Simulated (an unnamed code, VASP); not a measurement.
# LiF: VASP beside the unnamed code

```xyz
2
Lattice="0.0000 1.9949 1.9949 1.9949 0.0000 1.9949 1.9949 1.9949 0.0000" Properties=species:S:1:pos:R:3 pbc="T T T"
Li    0.0000    0.0000    0.0000
F     1.9949    1.9949    1.9949
```

Alike in both runs: task single point; functional HSE06; k mesh 2 × 2 × 2; no spin polarisation.

|  | VASP | unnamed code |
| --- | --- | --- |
| version | VASP 6.6.1 | unnamed code |
| potentials or method | VASP PAW PBE potentials, release 64 (Li_sv, F) | plane waves |
| plane-wave cutoff (eV) | 520 | 420 |
| occupations | gaussian, width 0.01 eV | fixed |
| valence electrons in the cell | 10 | 10 |

|  | VASP | unnamed code | unnamed code less VASP |
| --- | --- | --- | --- |
| gap on the k mesh at the Fermi level (eV) | 11.71 | 11.63 | -0.079 |

The unnamed code's warnings: stress exchange threshold loose, stress scf threshold loose.

The k mesh is coarse, so the values compare programs but aren't converged. Noted on VASP's run: the cutoff is under 1.25 times that of the potentials, so the pressure is a little rough.

How long it took:

|  | VASP | unnamed code |
| --- | --- | --- |
| wall time | not given | 1.4 s |
| run on | 1 core | 4 threads |
| processor | Intel Xeon Platinum 8488C (Sapphire Rapids) | not recorded |
| launch command | `mpirun -np 1 vasp_std > vasp.out` | `dft run input.yaml --threads 4 --pin off --max-ram 3686MiB --backend cpu --events-out ev --progress --plain --runs-dir out` |

Each time is that of a single run on a host shared with other jobs, which can slow it. A time includes anything else that the run computed. The unnamed code was a development build.
